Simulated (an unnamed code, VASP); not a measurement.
# GaSb: VASP beside the unnamed code

```
CELL_PARAMETERS angstrom
4.34917 0.00000 0.00000
-2.17458 3.76649 0.00000
0.00000 0.00000 18.91029
ATOMIC_POSITIONS crystal
Ga 0.33333 0.66667 0.27525
Ga 0.22222 0.66667 0.54258
Sb 0.66667 0.33333 0.23797
Sb 0.55556 0.33333 0.50529
```

Alike in both runs: task single point; functional PBE; dispersion D3(BJ); k mesh 6 × 6 × 1; occupations gaussian, width 0.05 eV; no spin polarisation.

|  | VASP | unnamed code |
| --- | --- | --- |
| version | VASP 6.6.1 | unnamed code |
| potentials or method | VASP PAW PBE potentials, release 64 (Ga_d, Sb) | scalar-relativistic, plane waves, PAW |
| plane-wave cutoff (eV) | 400 | 420 |
| valence electrons in the cell | 36 | 56 |

The unnamed code gave:

* gap on the k mesh at the Fermi level (eV): 0.43
* least direct gap on the mesh (eV): 0.46
* rms of the force components (eV/Å): 0.032

Task: Which values does VASP return?

Result: gap on the k mesh at the Fermi level (eV): 0.40; least direct gap on the mesh (eV): 0.44; rms of the force components (eV/Å): 0.038.

VASP's potentials hold 36 valence electrons a cell and the unnamed code's 56, so a difference there can come from the potentials and not from the codes.

Neither program's run includes spin-orbit coupling.

Time and hardware:

- unnamed code: 22 s of wall time on 1 thread of an Arm Neoverse V2, started by `dft run input.yaml --threads 1 --pin off --max-ram 3072MiB --backend cpu --events-out ev --progress --plain --runs-dir out`.

Each run was timed once on a shared host, so it is rough. A time includes anything else that the run computed. The unnamed code was a development build.
